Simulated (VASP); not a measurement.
A run of VASP 6.6.1 is set up as follows.

File INCAR:

```
ALGO = Normal
EDIFF = 1E-6
ENCUT = 750
GGA = PE
GGA_COMPAT = False
ISIF = 2
ISMEAR = 0
LASPH = True
LCHARG = True
LELF = True
LMAXMIX = 6
LREAL = False
LVHAR = True
LWAVE = False
NBANDS = 47
NELM = 200
PREC = Accurate
SIGMA = 0.2
```

Contents of KPOINTS:

```
k-points
0
Gamma
  6 4 4
```

POSCAR

```
Li4TmGe
1.0
    0.0003201433     -0.0294148183      4.0651121392
   -2.1075866944     -6.8959317501      0.0474801134
    8.4277014332     -0.0001186903     -0.0004795116
Li Tm Ge
8 2 2
Direct
    0.0040029170      0.6669782222      0.1663238323
    0.0039622024      0.6651079743      0.6672035983
    0.4969209518      0.6618751616      0.4150411891
    0.4971165628      0.6620873904      0.9161213334
    0.5026813742      0.3379917253      0.0839640179
    0.5029203625      0.3377645375      0.5848275248
   -0.0040750534      0.3352869030      0.3334487185
   -0.0040172143      0.3333728030      0.8337048151
    0.5000530010      1.0007565071      0.2501160391
    0.5001385998      0.9992266022      0.7496150856
    0.0001710881      0.0006088047      0.5000528888
    0.0001252081      0.9989433687      0.9995809572
```

Potentials or basis: VASP PAW PBE potentials, release 64 (Li_sv, Tm_3, Ge_d), 4f in core.

Run with:

```console
$ cat potpaw_PBE.64/Li_sv/POTCAR potpaw_PBE.64/Tm_3/POTCAR potpaw_PBE.64/Ge_d/POTCAR > POTCAR
$ mpirun -np 1 vasp_std > vasp.out
```

Question: Estimate the largest force.

Answer: 0.011 eV/Å.

Question: Predict the band gap on the k mesh.

Answer: Zero (bands 35 and 36 overlap by 0.72 eV).

Question: Estimate the pressure.

Answer: 0.1 GPa.

Forces in eV/Å, atoms in the order of the input:
```
Li   0.002  0.006 -0.002
Li  -0.001  0.003  0.000
Li   0.002  0.007  0.001
Li  -0.004  0.010  0.002
Li   0.002 -0.010  0.000
Li  -0.001 -0.010 -0.001
Li   0.000  0.000  0.002
Li  -0.002 -0.003  0.002
Tm  -0.001  0.001  0.001
Tm   0.003 -0.002 -0.001
Ge  -0.001  0.001 -0.002
Ge   0.002 -0.003 -0.001
```

Caveat: spin-orbit coupling is left out, which moves the levels of the heavy elements; the 4f electrons are frozen in the core, so they carry no moment and show no levels. Spin polarisation is off, so any magnetic state and its effect on volume and gap are missing.

Cost: the PBE single point behind this (12 atoms in its input) took 13 min (wall time) on one MPI rank of AMD EPYC 9R45 (Zen 5). The host was shared, so the time is rough.
